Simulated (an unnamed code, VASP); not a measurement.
BeH2 in VASP and in the unnamed code

Contents of INCAR:

```
SYSTEM = BeH2
  PREC = Accurate
  ENCUT = 600
  EDIFF = 1E-7
  ISMEAR = 0
  SIGMA = 0.15
  LREAL = .False.
  LASPH = .True.
  NELM = 120
  ALGO = Normal
  ISIF = 3
  LWAVE = .False.
  LCHARG = .False.
  GGA = PE
  IBRION = 2
  NSW = 36
  EDIFFG = -0.08
  GGA_COMPAT = .False.
  NELMIN = 4
```

KPOINTS

```
regular mesh
0
Gamma
  6 6 6
  0 0 0
```

POSCAR

```
BeH2
1.0
   -1.3467436000      2.0178290800      2.1693822000
    1.3467436000     -2.0178290800      2.1693822000
    1.3467436000      2.0178290800     -2.1693822000
Be H
1 2
Direct
    0.5000000000      0.5000000000      0.0000000000
    0.1666328800      0.5000000000      0.6666328800
    0.8333671200      0.5000000000      0.3333671200
```

Input for the unnamed code:

```yaml
crystal:
  lattice:
    - [-1.3467436, 2.01782908, 2.1693822]
    - [1.3467436, -2.01782908, 2.1693822]
    - [1.3467436, 2.01782908, -2.1693822]
  atoms:
    - { symbol: Be, position: [0.5, 0.5, 0.0] }
    - { symbol: H, position: [0.16663288, 0.5, 0.66663288] }
    - { symbol: H, position: [0.83336712, 0.5, 0.33336712] }
basis:
  ecutwfc: 420
kpoints:
  mp_grid: { grid: [6, 6, 6] }
hamiltonian:
  xc: pbe
scf:
  occupations: { method: gaussian, width: 0.15 }
  lower_state_search: "off"
output:
  forces: true
  stress: true
  eigenvalues: true
relax:
  adjacent_minimum: "off"
  f_tol: 0.08
  max_steps: 16
  cell: { stress_tol: 0.8 }
```

Alike in both runs: task relaxation of cell and atoms; functional PBE; k mesh 6 × 6 × 6; occupations gaussian, width 0.15 eV; no spin polarisation.

|  | VASP | unnamed code |
| --- | --- | --- |
| version | VASP 6.6.1 | unnamed code |
| potentials or method | VASP PAW PBE potentials, release 64 (Be, H), cutoff 600 eV | scalar-relativistic, plane waves, PAW |
| valence electrons in the cell | 4 | 4 |

```csv
,VASP,unnamed code,unnamed code less VASP
"gap on the k mesh at the Fermi level, each at its own relaxed structure (eV)",2.56,2.55,-0.011
relaxed volume (Å³/atom),13.63,14.45,+0.817
relaxed cell length with the largest relative difference (Å),3.868,3.888,+0.0201
```

One of these differences is far larger than is usual between the two programs; its cause wasn't traced.

The k mesh is coarse, so the values compare programs but aren't converged. Noted on VASP's run: the volume moved by over 15 %.

Cost of the runs:

|  | VASP | unnamed code |
| --- | --- | --- |
| wall time | not given | 7.2 s |
| run on | 1 core | 1 thread |
| processor | Intel Xeon 8259CL | Intel Xeon 6975P-C (Granite Rapids) |
| launch command | `mpirun -np 1 vasp_std > vasp.out` | `dft run input.yaml --threads 1 --pin off --max-ram 2560MiB --backend cpu --events-out ev --progress --plain --runs-dir out` |

Each time is that of a single run on a host shared with other jobs, which can slow it. The unnamed code's time covers its whole relaxation, of 13 steps. The unnamed code was a development build.
